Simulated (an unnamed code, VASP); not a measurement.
## One calculation of SnS2, two programs

INCAR

```
PREC = Accurate
ENCUT = 400
EDIFF = 1E-6
ISMEAR = 0
SIGMA = 0.04
LREAL = F
LASPH = T
NELM = 200
ALGO = Normal
ISIF = 2
LWAVE = F
LCHARG = F
MAGMOM = 0 0 0 0 0 0 0 0 0
LORBIT = 11
LSORBIT = T
GGA_COMPAT = F
LORBMOM = T
LDIPOL = T
IDIPOL = 3
DIPOL = 0.5 0.5 0.377
GGA = PE
NBANDS = 39
NELMDL = -8
```

Contents of KPOINTS:

```
Automatic mesh
0
Gamma
  12 12 1
```

File POSCAR:

```
SnS2
1.0
    3.6429136821      0.0000000000      0.0000000000
   -1.8214568411      3.1548557925      0.0000000000
    0.0000000000      0.0000000000     24.0400000000
S Sn
2 1
Direct
    0.3333333333      0.6666666667      0.3149468890
    0.6666666667      0.3333333333      0.4387816195
    0.0000000000      0.0000000000      0.3768915125
```

Input for the unnamed code:

```yaml
crystal:
  lattice:
    - [3.6429136821, 0.0, 0.0]
    - [-1.8214568411, 3.1548557925, 0.0]
    - [0.0, 0.0, 24.04]
  atoms:
    - { symbol: S, position: [0.3333333333, 0.6666666667, 0.314946889] }
    - { symbol: Sn, position: [0.0, 0.0, 0.3768915125] }
    - { symbol: S, position: [0.6666666667, 0.3333333333, 0.4387816195] }
basis:
  ecutwfc: 420
kpoints:
  mp_grid: { grid: [12, 12, 1] }
hamiltonian:
  xc: pbe
  pseudopotentials: { kind: paw_fr, paw: { folder: soft_1 } }
scf:
  occupations: { method: gaussian, width: 0.04 }
  n_extra_bands: 14
  max_iter: 160
output:
  forces: true
  eigenvalues: true
  write_density: true
  write_potential: true
  elf: true
  volumetric_format: npy
magnetization:
  noncollinear: true
  spin_orbit: true
efield:
  axis: 3
  dipole_correction: true
```

Alike in both runs: task single point; functional PBE; k mesh 12 × 12 × 1; occupations gaussian, width 0.04 eV; non-collinear spin, spin-orbit coupling.

|  | VASP | unnamed code |
| --- | --- | --- |
| version | VASP 6.6.1 | unnamed code |
| potentials or method | VASP PAW PBE potentials, release 64 (S, Sn_d) | plane waves, PAW |
| plane-wave cutoff (eV) | 400 | 420 |
| valence electrons in the cell | 26 | 26 |

The unnamed code gave:

* rms of the force components (eV/Å): 0.050

**Question.** What did VASP give for the same quantities?

**Answer.** rms of the force components (eV/Å): 0.048.

How long it took:

|  | unnamed code | VASP |
| --- | --- | --- |
| wall time | 43 s | not given |
| run on | 2 threads | 1 core |
| processor | Arm Neoverse V1 | Intel Xeon 8259CL |
| launch command | `dft run input.yaml --threads 2 --pin off --max-ram 5120MiB --backend cpu --events-out ev --progress --plain --runs-dir out` | `mpirun -np 1 vasp_ncl > vasp.out` |

Each run was timed once on a host shared with other jobs, which can slow it. A run may also have computed things that aren't shown. The unnamed code was a development build. These times show the scale of the cost.
